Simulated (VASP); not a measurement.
# Zr2Cl (P6/mmm) in VASP: relaxation of cell and atoms with PBE

Aim: the relaxation of cell and atoms of Zr2Cl with PBE.

All numbers are computed with VASP 6.6.1; they aren't measurements. Logs are shortened: lines on timing, memory, paths and dates and some standing lists are left out, and cuts for length are marked.

### Step 1. The cell of the first run

Symmetry: P6/mmm, No. 191, hexagonal system. Conventional cell: a = 4.206 Å, b = 4.206 Å, c = 4.062 Å, α = 90.00°, β = 90.00°, γ = 120.00°. Within 3.2 Å of Zr (site symmetry -6m2) lie 3 Zr at 2.43 Å and 3 Cl at 2.43 Å. Within 3.2 Å of Cl (site symmetry 6/mmm) lie 6 Zr at 2.43 Å.

The cell was generated, and may not be a known phase.

### Step 2. Relaxation of cell and atoms, PBE

The input, INCAR:

```
ALGO = Normal
EDIFF = 1E-7
EDIFFG = -0.08
ENCUT = 500
GGA = PE
GGA_COMPAT = F
IBRION = 2
ISIF = 3
ISMEAR = 0
LASPH = T
LCHARG = F
LREAL = F
LWAVE = F
NELM = 120
NELMIN = 4
NSW = 36
PREC = Accurate
SIGMA = 0.2
```

The input, KPOINTS:

```
k-points
0
Gamma
  5 5 5
```

The input, POSCAR:

```
Zr2Cl
1.0
    4.2056581200      0.0000000000      0.0000000000
   -2.1028290600      3.6422067700      0.0000000000
    0.0000000000      0.0000000000      4.0618808100
Zr Cl
2 1
Direct
    0.3333333300      0.6666666700      0.5000000000
    0.6666666700      0.3333333300      0.5000000000
    0.0000000000      0.0000000000      0.5000000000
```

Potentials or basis: VASP PAW PBE potentials, release 64 (Zr_sv, Cl).

Launch:

```console
$ cat potpaw_PBE.64/Zr_sv/POTCAR potpaw_PBE.64/Cl/POTCAR > POTCAR
$ mpirun -np 1 vasp_std > vasp.out
```

OUTCAR:

```text
EDIFF = 1E-7
   EDIFFG = -0.08
   ENCUT = 500
   GGA = PE
   IBRION = 2
   ISIF = 3
   ISMEAR = 0
   LASPH = T
   LREAL = F
   NELM = 120
   NELMIN = 4
   NSW = 36
   PREC = Accurate

 ion  position               nearest neighbor table
   1  0.333  0.667  0.500-   2 2.43   3 2.43   2 2.43   3 2.43   3 2.43   2 2.43
   2  0.667  0.333  0.500-   1 2.43   3 2.43   1 2.43   3 2.43   3 2.43   1 2.43
   3  0.000  0.000  0.500-   1 2.43   2 2.43   1 2.43   2 2.43   2 2.43   1 2.43

  LATTYP: Found a hexagonal cell.
 ALAT       =     4.2056581200
 C/A-ratio  =     0.9658133624

  Lattice vectors:

 A1 = (   4.2056581200,   0.0000000000,   0.0000000000)
 A2 = (  -2.1028290600,   3.6422067700,   0.0000000000)
 A3 = (   0.0000000000,   0.0000000000,   4.0618808100)

Analysis of symmetry for initial positions (statically):
=====================================================================
 Subroutine PRICEL returns:
 Original cell was already a primitive cell.

 Routine SETGRP: Setting up the symmetry group for a
 hexagonal supercell.

 Subroutine GETGRP returns: Found 24 space group operations
 (whereof 24 operations were pure point group operations)
 out of a pool of 24 trial point group operations.

The static configuration has the point symmetry D_6h.

Analysis of symmetry for dynamics (positions and initial velocities):
=====================================================================
 Subroutine PRICEL returns:
 Original cell was already a primitive cell.

 Routine SETGRP: Setting up the symmetry group for a
 hexagonal supercell.

 Subroutine GETGRP returns: Found 24 space group operations
 (whereof 24 operations were pure point group operations)
 out of a pool of 24 trial point group operations.

The dynamic configuration has the point symmetry D_6h.

 Subroutine INISYM returns: Found 24 space group operations
 (whereof 24 operations are pure point group operations),
 and found     1 'primitive' translations

----------------------------------------------------------------------------------------

                                     Primitive cell

  volume of cell :      62.2194

  direct lattice vectors                    reciprocal lattice vectors
     4.205658120  0.000000000  0.000000000     0.237774915  0.137279411  0.000000000
    -2.102829060  3.642206770  0.000000000     0.000000000  0.274558822  0.000000000
     0.000000000  0.000000000  4.061880810     0.000000000  0.000000000  0.246191370

  length of vectors
     4.205658120  4.205658119  4.061880810     0.274558822  0.274558822  0.246191370

  position of ions in fractional coordinates (direct lattice)
     0.333333330  0.666666670  0.500000000
     0.666666670  0.333333330  0.500000000
     0.000000000  0.000000000  0.500000000

  ion indices of the primitive-cell ions
   primitive index   ion index
                 1           1
                 2           2
                 3           3

----------------------------------------------------------------------------------------

 KPOINTS: k-points

Automatic generation of k-mesh.
 Grid dimensions read from file:
 generate k-points for:    5    5    5

 Generating k-lattice:

  Cartesian coordinates                     Fractional coordinates (reciprocal lattice)
     0.047554983  0.027455882  0.000000000     0.200000000  0.000000000  0.000000000
     0.000000000  0.054911764  0.000000000     0.000000000  0.200000000  0.000000000
     0.000000000  0.000000000  0.049238274     0.000000000  0.000000000  0.200000000

  Length of vectors
     0.054911764  0.054911764  0.049238274

  Shift w.r.t. Gamma in fractional coordinates (k-lattice)
     0.000000000  0.000000000  0.000000000

 Subroutine IBZKPT returns following result:
 ===========================================

 Found     15 irreducible k-points:

 Following reciprocal coordinates:
            Coordinates               Weight
  0.000000  0.000000  0.000000      1.000000
  0.200000  0.000000  0.000000      6.000000
  0.400000  0.000000  0.000000      6.000000
  0.200000  0.200000  0.000000      6.000000
  0.400000  0.200000  0.000000      6.000000
  0.000000  0.000000  0.200000      2.000000
  0.200000  0.000000  0.200000     12.000000
  0.400000  0.000000  0.200000     12.000000
  0.200000  0.200000  0.200000     12.000000
  0.400000  0.200000  0.200000     12.000000
  0.000000  0.000000  0.400000      2.000000
  0.200000  0.000000  0.400000     12.000000
  0.400000  0.000000  0.400000     12.000000
  0.200000  0.200000  0.400000     12.000000
  0.400000  0.200000  0.400000     12.000000
   k-points           NKPTS =     15   k-points in BZ     NKDIM =     15   number of bands    NBANDS=     19
   number of dos      NEDOS =    301   number of ions     NIONS =      3
   total plane-waves  NPLWV =  30720
   dimension x,y,z NGX =    32 NGY =   32 NGZ =   30
   dimension x,y,z NGXF=    64 NGYF=   64 NGZF=   60
   ions per type =               2   1
   NGX,Y,Z   is equivalent  to a cutoff of  12.65, 12.65, 12.28 a.u.
   NGXF,Y,Z  is equivalent  to a cutoff of  25.30, 25.30, 24.56 a.u.
 SYSTEM =  unknown system
   PREC   = accura    normal or accurate (medium, high low for compatibility)
   ISTART =      0    job   : 0-new  1-cont  2-samecut
   ICHARG =      2    charge: 1-file 2-atom 10-const
   ISPIN  =      1    spin polarized calculation?
   LNONCOLLINEAR =      F non collinear calculations
   LSORBIT =      F    spin-orbit coupling
   LASPH  =      T    aspherical Exc in radial PAW
   ENCUT  =  500.0 eV  36.75 Ry    6.06 a.u.   7.67  7.67  7.41*2*pi/ulx,y,z
   NELM   =    120;   NELMIN=  4; NELMDL= -5     # of ELM steps
   EDIFF  = 0.1E-06   stopping-criterion for ELM
   LREAL  =      F    real-space projection
   EDIFFG = -.8E-01   stopping-criterion for IOM
   NSW    =     36    number of steps for IOM
   IBRION =      2    ionic relax: 0-MD 1-quasi-New 2-CG
   NFREE  =      1    steps in history (QN), initial steepest desc. (CG)
   ISIF   =      3    stress and relaxation
   ISYM   =      2    0-nonsym 1-usesym 2-fastsym
   POTIM  = 0.5000    time-step for ionic-motion
   TEBEG  =    0.0;   TEEND  =   0.0 temperature during run
   PSTRESS=    0.0 pullay stress
   NELECT =      31.0000    total number of electrons
   NUPDOWN=      -1.0000    fix difference up-down
   EMIN   =  10.00;   EMAX   =-10.00  energy-range for DOS
   EFERMI =   0.00;   METHOD = LEGACY
   ISMEAR =     0;   SIGMA  =   0.20  broadening in eV -4-tet -1-fermi 0-gaus
   EFERMI_NEDOS =   21; number of points for ismear=-14 and -15
   IALGO  =     38    algorithm
   IMIX   =      4    mixing-type and parameters
     AMIX     =   0.40;   BMIX     =  1.00
     AMIX_MAG =   1.60;   BMIX_MAG =  1.00
  volume/ion in A,a.u.               =      20.74       139.96
  Fermi-wavevector in a.u.,A,eV,Ry     =   1.297837  2.452556 22.917393  1.684381
  Thomas-Fermi vector in A             =   2.429204
   LORBIT       =      0    0 simple, 1 ext, 2 COOP (PROOUT), +10 PAW based schemes
   GGA     = PE    functional components
   LHFCALC =     F    Hartree Fock is set to
   AEXX    =    0.0000 exact exchange contribution
   IVDW    =     0    specifies the selected vdW correction
   LEPSILON=     F    determine dielectric tensor
   LRPA    =     F    only Hartree local field effects (RPA)
 conjugate gradient relaxation of ions
 non-spin polarized calculation
 Gauss-broadening in eV      SIGMA  =   0.20
  energy-cutoff  :      500.00
  volume of cell :       62.22
 maximum number of plane-waves:      1605
 NGX is ok and might be reduce to    32

--------------------------------------- Ionic step        1  -------------------------------------------

 number of electron      31.0000003 magnetization

 Free energy of the ion-electron system (eV)
  ---------------------------------------------------
  ext. energy  EPLUGINS =         0.00000000
  ---------------------------------------------------
  free energy    TOTEN  =       -13.49633726 eV

  energy without entropy =      -13.42592364  energy(sigma->0) =      -13.46113045

------------------------ aborting loop because EDIFF is reached ----------------------------------------

  FORCE on cell =-STRESS in cart. coord.  units (eV):
  Direction    XX          YY          ZZ          XY          YZ          ZX
  --------------------------------------------------------------------------------------
  -------------------------------------------------------------------------------------
  Total       22.0949367     22.0949366     -4.0168593      0.0000000      0.0000000      0.0000000
  in kB      568.9545889    568.9545884   -103.4359404      0.0000000      0.0000000      0.0000000
  external PRESSURE =     344.8244123 kB  Pullay stress =       0.0000000 kB
[... 1091 lines left out ...]
      3     -19.1948      2.00000
      4     -19.1611      2.00000
      5     -15.1166      2.00000
      6     -14.8741      2.00000
[... 11 lines left out ...]
     18      12.5466      0.00000
     19      12.9072      0.00000

[... ionic steps 4 to 10 ...]

--------------------------------------- Ionic step       11  -------------------------------------------

 number of electron      30.9999999 magnetization

------------------------ aborting loop because EDIFF is reached ----------------------------------------

  FORCE on cell =-STRESS in cart. coord.  units (eV):
  Direction    XX          YY          ZZ          XY          YZ          ZX
  --------------------------------------------------------------------------------------
  -------------------------------------------------------------------------------------
  Total       -1.0272907     -1.0272907     -0.3708885      0.0000000     -0.0000000      0.0000000
  in kB      -23.4853798    -23.4853798     -8.4790573      0.0000000     -0.0000000      0.0000000
  external PRESSURE =     -18.4832723 kB  Pullay stress =       0.0000000 kB
[... 59 lines left out ...]
  energy  without entropy=      -17.8719708223  energy(sigma->0) =      -17.92292943

--------------------------------------- Ionic step       13  -------------------------------------------

 number of electron      31.0000002 magnetization

 Free energy of the ion-electron system (eV)
  ---------------------------------------------------
  ext. energy  EPLUGINS =         0.00000000
  ---------------------------------------------------
  free energy    TOTEN  =       -17.97506836 eV

  energy without entropy =      -17.87264261  energy(sigma->0) =      -17.92385549

 E-fermi :   7.7480     XC(G=0): -10.5429

 val. band max:        7.7339143906   @ k =   0.4000   0.2000   0.2000
 cond. band min:       7.7907717410   @ k =   0.4000   0.0000   0.2000
 fundamental gap:      0.0568573504
 Fermi energy:         7.7480236068

 k-point     1 :       0.0000    0.0000    0.0000
  band No.  band energies     occupation
      1     -41.2578      2.00000
      2     -41.0677      2.00000
      3     -19.6380      2.00000
      4     -19.6380      2.00000
      5     -18.9323      2.00000
      6     -18.9323      2.00000
[... 349 lines left out ...]
  FREE ENERGIE OF THE ION-ELECTRON SYSTEM (eV)
  ---------------------------------------------------
  free  energy   TOTEN  =       -17.9750683623 eV

  energy  without entropy=      -17.8726426116  energy(sigma->0) =      -17.92385549

 reached required accuracy - stopping structural energy minimisation
```

Wall time 5.5 min (1 thread of Intel Xeon (Emerald Rapids), shared host); peak memory 0.19 GiB.

Results:

* Free energy: -17.9751 eV
* Relaxed volume: 22.65 Å³/atom
* Relaxed cell: a = 5.092 Å, b = 5.092 Å, c = 3.026 Å, α = 90.00°, β = 90.00°, γ = 120.00°
* Space group after relaxing (to 0.1 Å): P6/mmm (No. 191)
* Pressure after relaxing: -0.1 GPa
* Band gap on the k mesh: zero (an odd number of electrons rules out a gap without spin polarisation)

Final structure:
```yaml
crystal:
  lattice:
    - [5.09231, 0.00000, 0.00000]
    - [-2.54616, 4.41007, 0.00000]
    - [0.00000, 0.00000, 3.02634]
  atoms:
    - { symbol: Zr, position: [0.33333, 0.66667, 0.50000] }
    - { symbol: Zr, position: [0.66667, 0.33333, 0.50000] }
    - { symbol: Cl, position: [0.00000, 0.00000, 0.50000] }
```

Caveat: a cell axis changed by over 15 % at a fixed basis, so the end point is rough.

The gap in the log of VASP goes by the Fermi energy; the results here count the filled bands.